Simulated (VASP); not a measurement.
Wanted: the native input for a VASP 6.6.1 run.

| Quantity | Value |
| --- | --- |
| Task | single point |
| Functional | r2SCAN |
| Potentials or basis | VASP PAW PBE potentials, release 64 (Hf_pv, N) |
| Cutoff | 520 eV |
| k mesh | 20 × 20 × 20 |
| Occupations | gaussian, width 0.15 eV |
| Spin | no spin polarisation |
| Dipole correction | no |
| Further INCAR settings | ALGO = Normal; EDIFF = 1e-07; NBANDS = 14 |

HfN:

```
Hf N
1.0
     0.00000    2.18836    2.40720
     2.18836    0.00000    2.40720
     2.18836    2.18836    0.00000
Hf N
1 1
Direct
  0.00000 0.00000 0.00000
  0.50000 0.50000 0.50000
```

This cell differs from its parent crystal: ratio of the length along z to the lengths across it x 1.1, volume and fractional coordinates fixed.

The input as run:

POSCAR

```
HfN
1.0
    0.0000000000      2.1883595026      2.4071954529
    2.1883595026      0.0000000000      2.4071954529
    2.1883595026      2.1883595026      0.0000000000
Hf N
1 1
Direct
    0.0000000000      0.0000000000      0.0000000000
    0.5000000000      0.5000000000      0.5000000000
```

INCAR.step1

```
ALGO     = Normal         # electronic algorithm
EDIFF    = 1E-4           # SCF threshold, eV
ENCUT    = 520            # plane-wave cutoff, eV
GGA      = PE             # functional
ISMEAR   = 0              # smearing method
LASPH    = True           # aspherical terms in the spheres
LCHARG   = False          # write CHGCAR
LREAL    = False          # projectors in reciprocal space
LWAVE    = True           # write WAVECAR
NBANDS   = 14             # bands
NELM     = 100            # most SCF steps
PREC     = Accurate       # precision mode
SIGMA    = 0.15           # smearing width, eV
```

INCAR.step2

```
ALGO     = Normal         # electronic algorithm
EDIFF    = 1E-7           # SCF threshold, eV
ENCUT    = 520            # plane-wave cutoff, eV
ISIF     = 2              # what is computed and relaxed
ISMEAR   = 0              # smearing method
ISTART   = 1            
LASPH    = True           # aspherical terms in the spheres
LCHARG   = False          # write CHGCAR
LMIXTAU  = True         
LREAL    = False          # projectors in reciprocal space
LWAVE    = False          # write WAVECAR
METAGGA  = R2SCAN         # meta-GGA
NBANDS   = 14             # bands
NELM     = 100            # most SCF steps
PREC     = Accurate       # precision mode
SIGMA    = 0.15           # smearing width, eV
```

KPOINTS

```
k-points
0
Gamma
  20 20 20
```

Potentials or basis: VASP PAW PBE potentials, release 64 (Hf_pv, N).

The run is started by

```console
$ cat potpaw_PBE.64/Hf_pv/POTCAR potpaw_PBE.64/N/POTCAR > POTCAR
$ cp INCAR.step1 INCAR
$ mpirun -np 1 vasp_std > vasp.out
$ cp INCAR.step2 INCAR
$ mpirun -np 1 vasp_std > vasp.out
```

It gave:

```
Pressure               : 4.4 GPa
Band gap on the k mesh : zero (an odd number of electrons rules out a gap without spin polarisation)
```

Caveat: the stress differs along the axes, from -23 to 18 GPa; the PAW data sets were made with another functional, which shifts forces and pressure a little; spin-orbit coupling is left out, which moves the levels of the heavy elements; an odd number of electrons without spin polarisation forces a metal; a magnetic or distorted state may lie lower.

Run time: 7.5 min on 1 thread of Intel(R) Xeon(R) Platinum 8259CL CPU @ 2.50GHz (Skylake/Cascade Lake) (shared host), peak memory 0.33 GiB.
